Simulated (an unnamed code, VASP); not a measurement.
Mg3SeS2 in VASP and in the unnamed code

```
Mg Se S
1.0
     0.00000    3.54489    6.08454
     3.33723    0.00000    6.08454
     3.33723    3.54489    0.00000
Mg Se S
3 1 2
Cartesian
  3.3372 3.5449 2.4190
  3.3372 3.5449 9.7501
  3.3372 3.5449 6.0845
  0.0000 0.0000 0.0000
  3.3372 1.9292 6.0845
  3.3372 5.1606 6.0845
```

Alike in both runs: task relaxation of cell and atoms; functional PBE; k mesh 4 × 4 × 4; occupations gaussian, width 0.1 eV; no spin polarisation.

|  | VASP | unnamed code |
| --- | --- | --- |
| version | VASP 6.6.1 | unnamed code |
| potentials or method | VASP PAW PBE potentials, release 64 (Mg, Se, S), cutoff 600 eV | scalar-relativistic, plane waves, PAW |
| valence electrons in the cell | 24 | 58 |

```csv
,VASP,unnamed code,unnamed code less VASP
"gap on the k mesh at the Fermi level, each at its own relaxed structure (eV)",none,none,-
relaxed volume (Å³/atom),28.53,28.50,-0.023
relaxed cell length with the largest relative difference (Å),6.919,6.907,-0.0112
```

A gap of «none» marks a metal or a gap that the smearing closes. VASP's potentials hold 24 valence electrons a cell and the unnamed code's 58, so a difference there can come from the potentials and not from the codes.

Noted on VASP's run: the volume moved by over 15 %.

Run times:

- unnamed code: 186 s of wall time on 1 thread of an Intel Xeon at 2.5 GHz (Skylake/Cascade Lake), started by `dft run input.yaml --threads 1 --pin off --max-ram 2560MiB --backend cpu --events-out ev --progress --plain --runs-dir out`.

Each run was timed once on a host shared with other jobs, which can slow it. The unnamed code's time covers its whole relaxation, of 16 steps. The unnamed code was a development build.
